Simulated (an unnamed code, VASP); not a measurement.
Sb: VASP beside the unnamed code

```xyz
2
Lattice="2.1542 1.2437 3.7580 -2.1542 1.2437 3.7580 0.0000 -2.4875 3.7580" Properties=species:S:1:pos:R:3 pbc="T T T"
Sb    0.0000    0.0000    8.6416
Sb    0.0000    0.0000    2.6324
```

Alike in both runs: task relaxation of cell and atoms; functional PBEsol-based global hybrid with a share of 0.25 of exact exchange; k mesh 4 × 4 × 4; occupations fermi-dirac, width 0.05 eV; no spin polarisation.

|  | VASP | unnamed code |
| --- | --- | --- |
| version | VASP 6.6.1 | unnamed code |
| potentials or method | VASP PAW PBE potentials, release 64 (Sb) | unnamed-code PAW |
| plane-wave cutoff (eV) | 500 | 420 |
| valence electrons in the cell | 10 | 30 |

|  | VASP | unnamed code | unnamed code less VASP |
| --- | --- | --- | --- |
| gap on the k mesh at the Fermi level, each at its own relaxed structure (eV) | 0.94 | 0.86 | -0.084 |
| relaxed volume (Å³/atom) | 29.62 | 30.15 | +0.534 |
| relaxed length of the cell vector where the two differ most in proportion (Å) | 4.463 | 4.496 | +0.0330 |

VASP's potentials were made for PBE, not for PBEsol-based global hybrid. VASP's potentials hold 10 valence electrons a cell and the unnamed code's 30, so a difference there can come from the potentials and not from the codes.

The k mesh is coarse, so the values compare programs but aren't converged. Neither program's run includes spin-orbit coupling. Noted on the unnamed code's run: the plane-wave basis is chosen anew once the cell has moved, so the energies of steps on either side of that aren't comparable.

Run times:

- unnamed code: 60 s of wall time on 2 threads of an Arm Neoverse V2, started by `dft run input.yaml --threads 2 --pin off --max-ram 5632MiB --backend cpu --events-out ev --progress --plain --runs-dir out`.

Each time is that of a single run on a shared host, so it is rough. The unnamed code's time covers its whole relaxation, of 6 steps. The unnamed code was a development build.
